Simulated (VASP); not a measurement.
A run of VASP 6.6.1:

The input INCAR:

```
PREC     = Accurate       # precision mode
ENCUT    = 500            # plane-wave cutoff, eV
EDIFF    = 1E-6           # SCF threshold, eV
ISMEAR   = 0              # smearing method
SIGMA    = 0.1            # smearing width, eV
LREAL    = False          # projectors in reciprocal space
LASPH    = True           # aspherical terms in the spheres
NELM     = 120            # most SCF steps
ALGO     = Normal         # electronic algorithm
ISIF     = 2              # what is computed and relaxed
LWAVE    = False          # write WAVECAR
LCHARG   = False          # write CHGCAR
GGA      = CA             # functional
NBANDS   = 12             # bands
GGA_COMPAT= False
```

Contents of KPOINTS:

```
Automatic mesh
0
Gamma
  8 8 8
```

POSCAR

```
Ti
1.0
   -1.5838788446      1.5838788446      1.5838788446
    1.5838788446     -1.5838788446      1.5838788446
    1.5838788446      1.5838788446     -1.5838788446
Ti
1
Direct
    0.0000000000      0.0000000000      0.0000000000
```

Potentials or basis: VASP PAW LDA potentials, release 64 (Ti_sv).

Run with:

```sh
$ cat potpaw_LDA.64/Ti_sv/POTCAR > POTCAR
$ mpirun -np 1 vasp_std > vasp.out
```

Hardware: 1 thread of Intel Xeon 8481C, with other jobs on the host.

Problem. Estimate the wall time of this run.

Solution. It took 4.5 s on 1 thread of Intel Xeon 8481C, on a shared host, peak memory 0.12 GiB. Counts: scf iterations 13, k points 29.
